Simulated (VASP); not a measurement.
# SnSe2 (P-3m1) in VASP: single point with PBE

Aim: the single point of SnSe2 with PBE.

All numbers are computed with VASP 6.6.1; they aren't measurements. Logs are shortened: lines on timing, memory, paths and dates and some standing lists are left out, and cuts for length are marked.

**1. The cell of the first run**

It takes space group P-3m1 (No. 164, trigonal). The conventional cell has a = 3.801 Å, b = 3.801 Å, c = 5.889 Å, α = 90.00°, β = 90.00°, γ = 120.00°. Sn (site symmetry -3m) has 6 Se at 2.71 Å within 3.6 Å. Within 3.6 Å of Se (site symmetry 3m) lie 3 Sn at 2.71 Å and 3 Se at 3.47 Å.

**2. Single point, PBE (strained cell)**

File INCAR:

```
SYSTEM = SnSe2
PREC = Accurate ; ENCUT = 500
EDIFF = 1E-6 ; ISMEAR = 0
SIGMA = 0.02 ; LREAL = .False.
LASPH = .True. ; NELM = 120
ALGO = Normal ; ISIF = 2
LWAVE = .False. ; LCHARG = .False.
GGA = PE ; NBANDS = 20
GGA_COMPAT = .False.
```

File KPOINTS:

```
Automatic mesh
0
Gamma
  12 12 6
  0 0 0
```

File POSCAR:

```
SnSe2
1.0
    3.8005363658      0.0000000000      0.0000000000
   -1.9002681829      3.2913610408      0.0000000000
    0.0000000000      0.0000000000      5.8886457958
Sn Se
1 2
Direct
    0.0000000000      0.0000000000      0.0000000000
    0.6666666667      0.3333333333      0.7285364956
    0.3333333333      0.6666666667      0.2714635044
```

Potentials or basis: VASP PAW PBE potentials, release 64 (Sn_d, Se).

Run with:

```
> cat potpaw_PBE.64/Sn_d/POTCAR potpaw_PBE.64/Se/POTCAR > POTCAR
> mpirun -np 1 vasp_std > vasp.out
```

OUTCAR:

```text
SYSTEM = SnSe2
   PREC = Accurate
   ENCUT = 500
   EDIFF = 1E-6
   ISMEAR = 0
   LREAL = .False.
   LASPH = .True.
   NELM = 120
   ISIF = 2
   GGA = PE

 ion  position               nearest neighbor table
   1  0.000  0.000  0.000-   2 2.71   3 2.71   2 2.71   3 2.71   2 2.71   3 2.71
   2  0.667  0.333  0.729-   1 2.71   1 2.71   1 2.71
   3  0.333  0.667  0.271-   1 2.71   1 2.71   1 2.71

  LATTYP: Found a hexagonal cell.
 ALAT       =     3.8005363658
 C/A-ratio  =     1.5494249309

  Lattice vectors:

 A1 = (   3.8005363658,   0.0000000000,   0.0000000000)
 A2 = (  -1.9002681829,   3.2913610408,   0.0000000000)
 A3 = (   0.0000000000,   0.0000000000,   5.8886457958)

Analysis of symmetry for initial positions (statically):
=====================================================================
 Subroutine PRICEL returns:
 Original cell was already a primitive cell.

 Routine SETGRP: Setting up the symmetry group for a
 hexagonal supercell.

 Subroutine GETGRP returns: Found 12 space group operations
 (whereof 12 operations were pure point group operations)
 out of a pool of 24 trial point group operations.

The static configuration has the point symmetry D_3d.

Analysis of symmetry for dynamics (positions and initial velocities):
=====================================================================
 Subroutine PRICEL returns:
 Original cell was already a primitive cell.

 Routine SETGRP: Setting up the symmetry group for a
 hexagonal supercell.

 Subroutine GETGRP returns: Found 12 space group operations
 (whereof 12 operations were pure point group operations)
 out of a pool of 24 trial point group operations.

The dynamic configuration has the point symmetry D_3d.

 Subroutine INISYM returns: Found 12 space group operations
 (whereof 12 operations are pure point group operations),
 and found     1 'primitive' translations

----------------------------------------------------------------------------------------

                                     Primitive cell

  volume of cell :      73.6607

  direct lattice vectors                    reciprocal lattice vectors
     3.800536366  0.000000000  0.000000000     0.263120756  0.151912839  0.000000000
    -1.900268183  3.291361041  0.000000000     0.000000000  0.303825678  0.000000000
     0.000000000  0.000000000  5.888645796     0.000000000  0.000000000  0.169818331

  length of vectors
     3.800536366  3.800536366  5.888645796     0.303825678  0.303825678  0.169818331

  position of ions in fractional coordinates (direct lattice)
     0.000000000  0.000000000  0.000000000
     0.666666667  0.333333333  0.728536496
     0.333333333  0.666666667  0.271463504

  ion indices of the primitive-cell ions
   primitive index   ion index
                 1           1
                 2           2
                 3           3

----------------------------------------------------------------------------------------

 KPOINTS: Automatic mesh

Automatic generation of k-mesh.
 Grid dimensions read from file:
 generate k-points for:   12   12    6

 Generating k-lattice:

  Cartesian coordinates                     Fractional coordinates (reciprocal lattice)
     0.021926730  0.012659403  0.000000000     0.083333333 -0.000000000  0.000000000
     0.000000000  0.025318807  0.000000000     0.000000000  0.083333333  0.000000000
     0.000000000  0.000000000  0.028303055     0.000000000  0.000000000  0.166666667

  Length of vectors
     0.025318807  0.025318807  0.028303055

  Shift w.r.t. Gamma in fractional coordinates (k-lattice)
     0.000000000  0.000000000  0.000000000

 Subroutine IBZKPT returns following result:
 ===========================================

 Found    100 irreducible k-points:

 Following reciprocal coordinates:
            Coordinates               Weight
  0.000000  0.000000  0.000000      1.000000
  0.083333 -0.000000  0.000000      6.000000
  0.166667  0.000000  0.000000      6.000000
  0.250000  0.000000  0.000000      6.000000
  0.333333  0.000000  0.000000      6.000000
  0.416667  0.000000  0.000000      6.000000
[... 16 lines left out ...]
  0.166667  0.000000  0.166667      6.000000
  0.000000  0.166667  0.166667      6.000000
 [... further k-points ...]
   k-points           NKPTS =    100   k-points in BZ     NKDIM =    100   number of bands    NBANDS=     20
   number of dos      NEDOS =    301   number of ions     NIONS =      3
   total plane-waves  NPLWV =  37632
   dimension x,y,z NGX =    28 NGY =   28 NGZ =   48
   dimension x,y,z NGXF=    56 NGYF=   56 NGZF=   96
   ions per type =               1   2
   NGX,Y,Z   is equivalent  to a cutoff of  12.25, 12.25, 13.55 a.u.
   NGXF,Y,Z  is equivalent  to a cutoff of  24.50, 24.50, 27.10 a.u.
 SYSTEM =  SnSe2
   PREC   = accura    normal or accurate (medium, high low for compatibility)
   ISTART =      0    job   : 0-new  1-cont  2-samecut
   ICHARG =      2    charge: 1-file 2-atom 10-const
   ISPIN  =      1    spin polarized calculation?
   LNONCOLLINEAR =      F non collinear calculations
   LSORBIT =      F    spin-orbit coupling
   LASPH  =      T    aspherical Exc in radial PAW
   ENCUT  =  500.0 eV  36.75 Ry    6.06 a.u.   6.93  6.93 10.74*2*pi/ulx,y,z
   NELM   =    120;   NELMIN=  2; NELMDL= -5     # of ELM steps
   EDIFF  = 0.1E-05   stopping-criterion for ELM
   LREAL  =      F    real-space projection
   EDIFFG = 0.1E-04   stopping-criterion for IOM
   NSW    =      0    number of steps for IOM
   IBRION =     -1    ionic relax: 0-MD 1-quasi-New 2-CG
   NFREE  =      0    steps in history (QN), initial steepest desc. (CG)
   ISIF   =      2    stress and relaxation
   ISYM   =      2    0-nonsym 1-usesym 2-fastsym
   POTIM  = 0.5000    time-step for ionic-motion
   TEBEG  =    0.0;   TEEND  =   0.0 temperature during run
   PSTRESS=    0.0 pullay stress
   NELECT =      26.0000    total number of electrons
   NUPDOWN=      -1.0000    fix difference up-down
   EMIN   =  10.00;   EMAX   =-10.00  energy-range for DOS
   EFERMI =   0.00;   METHOD = LEGACY
   ISMEAR =     0;   SIGMA  =   0.02  broadening in eV -4-tet -1-fermi 0-gaus
   EFERMI_NEDOS =   21; number of points for ismear=-14 and -15
   IALGO  =     38    algorithm
   IMIX   =      4    mixing-type and parameters
     AMIX     =   0.40;   BMIX     =  1.00
     AMIX_MAG =   1.60;   BMIX_MAG =  1.00
  volume/ion in A,a.u.               =      24.55       165.70
  Fermi-wavevector in a.u.,A,eV,Ry     =   1.156966  2.186349 18.212361  1.338571
  Thomas-Fermi vector in A             =   2.293582
   LORBIT       =      0    0 simple, 1 ext, 2 COOP (PROOUT), +10 PAW based schemes
   GGA     = PE    functional components
   LHFCALC =     F    Hartree Fock is set to
   AEXX    =    0.0000 exact exchange contribution
   IVDW    =     0    specifies the selected vdW correction
   LEPSILON=     F    determine dielectric tensor
   LRPA    =     F    only Hartree local field effects (RPA)
 non-spin polarized calculation
 Gauss-broadening in eV      SIGMA  =   0.02
  energy-cutoff  :      500.00
  volume of cell :       73.66
 maximum number of plane-waves:      1890
   NGX = 13   NGY = 13   NGZ = 21

 number of electron      25.9999994 magnetization

 Free energy of the ion-electron system (eV)
  ---------------------------------------------------
  ext. energy  EPLUGINS =         0.00000000
  ---------------------------------------------------
  free energy    TOTEN  =       -11.74378991 eV

  energy without entropy =      -11.74378991  energy(sigma->0) =      -11.74378991

 E-fermi :   5.1269     XC(G=0):  -9.7781

 val. band max:        4.9893494566   @ k =   0.0833   0.0833   0.0000
 cond. band min:       5.2108139751   @ k =   0.0000   0.4167   0.3333
 fundamental gap:      0.2214645185
 Fermi energy:         5.1269308200

 k-point     1 :       0.0000    0.0000    0.0000
  band No.  band energies     occupation
      1     -16.5452      2.00000
      2     -16.5452      2.00000
      3     -16.5067      2.00000
      4     -16.4945      2.00000
      5     -16.4945      2.00000
      6      -9.2652      2.00000
[... 12 lines left out ...]
     19      13.8518      0.00000
     20      13.8518      0.00000

 k-point     2 :       0.0833   -0.0000    0.0000
  band No.  band energies     occupation
      1     -16.5480      2.00000
      2     -16.5424      2.00000
      3     -16.5048      2.00000
      4     -16.4965      2.00000
      5     -16.4944      2.00000
      6      -9.1960      2.00000
[... 12 lines left out ...]
     19      13.0777      0.00000
     20      13.8771      0.00000

 k-point     3 :       0.1667    0.0000    0.0000
  band No.  band energies     occupation
      1     -16.5565      2.00000
      2     -16.5354      2.00000
      3     -16.5030      2.00000
      4     -16.4974      2.00000
      5     -16.4934      2.00000
      6      -8.9929      2.00000
[... 12 lines left out ...]
     19      12.7643      0.00000
     20      13.9319      0.00000

 k-point     4 :       0.2500    0.0000    0.0000
  band No.  band energies     occupation
      1     -16.5694      2.00000
      2     -16.5278      2.00000
      3     -16.5087      2.00000
      4     -16.4899      2.00000
      5     -16.4892      2.00000
      6      -8.6714      2.00000
[... 12 lines left out ...]
     19      12.9370      0.00000
     20      14.3932      0.00000

 k-point     5 :       0.3333    0.0000    0.0000
  band No.  band energies     occupation
      1     -16.5831      2.00000
      2     -16.5233      2.00000
      3     -16.5142      2.00000
      4     -16.4833      2.00000
      5     -16.4802      2.00000
      6      -8.2662      2.00000
[... 12 lines left out ...]
     19      13.8292      0.00000
     20      15.1975      0.00000
[... 353 lines left out ...]
      6      -9.1282      2.00000
[... 12 lines left out ...]
     19      13.1418      0.00000
     20      13.8850      0.00000

 k-point    22 :       0.0000    0.0833    0.1667
  band No.  band energies     occupation
      1     -16.5480      2.00000
      2     -16.5424      2.00000
      3     -16.5047      2.00000
      4     -16.4965      2.00000
      5     -16.4944      2.00000
      6      -9.1281      2.00000
[... 12 lines left out ...]
     19      13.0555      0.00000
     20      13.4212      0.00000

 k-point    23 :       0.1667    0.0000    0.1667
  band No.  band energies     occupation
      1     -16.5565      2.00000
      2     -16.5354      2.00000
      3     -16.5029      2.00000
      4     -16.4974      2.00000
      5     -16.4934      2.00000
      6      -8.9268      2.00000
[... 12 lines left out ...]
     19      13.2335      0.00000
     20      13.6469      0.00000

 k-point    24 :       0.0000    0.1667    0.1667
  band No.  band energies     occupation
      1     -16.5565      2.00000
      2     -16.5354      2.00000
      3     -16.5030      2.00000
      4     -16.4973      2.00000
      5     -16.4934      2.00000
      6      -8.9263      2.00000
[... 12 lines left out ...]
     19      12.5605      0.00000
     20      13.5503      0.00000

 [... further k-points ...]

------------------------ aborting loop because EDIFF is reached ----------------------------------------

  FORCE on cell =-STRESS in cart. coord.  units (eV):
  Direction    XX          YY          ZZ          XY          YZ          ZX
  --------------------------------------------------------------------------------------
  -------------------------------------------------------------------------------------
  Total        2.0748909      2.0748909      1.8267405      0.0000000     -0.0000000     -0.0000000
  in kB       45.1304841     45.1304841     39.7330224      0.0000000     -0.0000000     -0.0000000
  external PRESSURE =      43.3313302 kB  Pullay stress =       0.0000000 kB

 VOLUME and BASIS-vectors are now :
 -----------------------------------------------------------------------------
  energy-cutoff  :      500.00
  volume of cell :       73.66
      direct lattice vectors                 reciprocal lattice vectors
     3.800536366  0.000000000  0.000000000     0.263120756  0.151912839  0.000000000
    -1.900268183  3.291361041  0.000000000     0.000000000  0.303825678  0.000000000
     0.000000000  0.000000000  5.888645796     0.000000000  0.000000000  0.169818331

 POSITION                                       TOTAL-FORCE (eV/Angst)
 -----------------------------------------------------------------------------------
      0.00000      0.00000      0.00000         0.000000      0.000000      0.000000
      1.90027      1.09712      4.29009         0.000000     -0.000000     -0.014427
     -0.00000      2.19424      1.59855        -0.000000      0.000000      0.014427
 -----------------------------------------------------------------------------------
    total drift:                                0.000000      0.000000      0.000000

  FREE ENERGIE OF THE ION-ELECTRON SYSTEM (eV)
  ---------------------------------------------------
  free  energy   TOTEN  =       -11.7437899078 eV

  energy  without entropy=      -11.7437899078  energy(sigma->0) =      -11.74378991
```

Wall time 72 s (1 thread of Intel Xeon (Emerald Rapids), shared host); peak memory 0.28 GiB.

Results:

```yaml
Free_energy: -11.7438 eV
Pressure: 4.3 GPa
Largest_force: 0.014 eV/Å
Band_gap_on_the_k_mesh: 0.22 eV (least direct gap 0.87 eV)
```

Forces on the atoms (eV/Å):
```
Sn   0.000  0.000  0.000
Se   0.000  0.000 -0.014
Se   0.000  0.000  0.014
```

Stress tensor (GPa, compression positive):
```
4.51 0.00 0.00
0.00 4.51 0.00
0.00 0.00 3.97
```

Levels at points of the mesh, in eV from the valence-band top:
```
           k point  band 10  band 11  band 12  band 13  band 14  band 15  band 16  band 17
(0.00, 0.00, 0.00)    -0.80    -0.69    -0.69    -0.17     0.69     2.89     4.47     4.47
(0.50, 0.00, 0.00)    -3.58    -2.86    -2.02    -0.45     1.13     3.39     4.70     4.74
(0.00, 0.00, 0.50)    -1.02    -1.02    -0.36    -0.36     2.53     2.74     4.00     4.00
(0.50, 0.00, 0.50)    -2.49    -2.19    -1.31    -1.21     0.56     3.70     4.42     5.60
```

Caveat: the cell differs from its parent crystal (strained cell); the cell stands under pressure; semilocal functionals underestimate gaps, and a narrow one can read as zero; spin-orbit coupling is left out, which moves the levels of the heavy elements. A k mesh can miss the band edges.
